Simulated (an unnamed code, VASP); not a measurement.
# One calculation of Be2Cd2O, two programs

INCAR

```
PREC = Accurate
ENCUT = 600
EDIFF = 1E-7
ISMEAR = 0
SIGMA = 0.1
LREAL = F
LASPH = T
NELM = 60
ALGO = Normal
ISIF = 3
LWAVE = F
LCHARG = F
GGA = PE
IBRION = 2
NSW = 90
EDIFFG = -0.04
```

The input KPOINTS:

```
Automatic mesh
0
Gamma
  6 6 6
```

File POSCAR:

```
Be2Cd2O
1.0
    0.0000000000      2.4764198300      5.3762913600
    2.4513196100      0.0000000000      5.3762913600
    2.4513196100      2.4764198300      0.0000000000
Be Cd O
2 2 1
Direct
    0.3632000100      0.3632000100      0.6367999900
    0.6367999900      0.6367999900      0.3632000100
    0.7500000000      0.7500000000      0.7500000000
    0.2500000000      0.2500000000      0.2500000000
    0.0000000000      0.0000000000      0.0000000000
```

Input for the unnamed code:

```yaml
crystal:
  lattice:
    - [0.0, 2.47641983, 5.37629136]
    - [2.45131961, 0.0, 5.37629136]
    - [2.45131961, 2.47641983, 0.0]
  atoms:
    - { symbol: Be, position: [0.36320001, 0.36320001, 0.63679999] }
    - { symbol: Be, position: [0.63679999, 0.63679999, 0.36320001] }
    - { symbol: Cd, position: [0.75, 0.75, 0.75] }
    - { symbol: Cd, position: [0.25, 0.25, 0.25] }
    - { symbol: O, position: [0.0, 0.0, 0.0] }
basis:
  ecutwfc: 420
kpoints:
  mp_grid: { grid: [6, 6, 6] }
hamiltonian:
  xc: pbe
scf:
  occupations: { method: gaussian, width: 0.1 }
  lower_state_search: "off"
output:
  forces: true
  stress: true
  eigenvalues: true
relax:
  adjacent_minimum: "off"
  f_tol: 0.04
  max_steps: 70
  cell: { stress_tol: 0.4 }
```

Change from the starting cell: species swapped into the EuFe2As2 type (Fmmm, No. 69).

Alike in both runs: task relaxation of cell and atoms; functional PBE; k mesh 6 × 6 × 6; occupations gaussian, width 0.1 eV; no spin polarisation.

```csv
,VASP,unnamed code
version,VASP 6.6.1,unnamed code
potentials or method,"VASP PAW PBE potentials, release 64 (Be, Cd, O), cutoff 600 eV","scalar-relativistic, plane waves, PAW"
valence electrons in the cell,34,50
```

```csv
,VASP,unnamed code,unnamed code less VASP
"gap on the k mesh at the Fermi level, each at its own relaxed structure (eV)",none,none,-
relaxed volume (Å³/atom),16.78,22.12,+5.344
relaxed cell length with the largest relative difference (Å),5.780,6.824,+1.0440
```

A gap of «none» marks a metal or a gap that the smearing closes. One of these differences is far larger than is usual between the two programs; its cause wasn't traced. VASP's potentials hold 34 valence electrons a cell and the unnamed code's 50, so a difference there can come from the potentials and not from the codes.

Noted on VASP's run: the volume moved by over 15 %.

Run times:

|  | unnamed code | VASP |
| --- | --- | --- |
| wall time | 5.1 min | not given |
| run on | 1 thread | 1 core |
| processor | AMD EPYC 7R43 (Zen 3) | Intel Xeon 6975P-C (Granite Rapids) |
| launch command | `dft run input.yaml --threads 1 --pin off --max-ram 2560MiB --backend cpu --events-out ev --progress --plain --runs-dir out` | `mpirun -np 1 vasp_std > vasp.out` |

Each time is that of a single run on a host shared with other jobs, which can slow it. The unnamed code's time covers its whole relaxation, of 44 steps. The unnamed code was a development build.
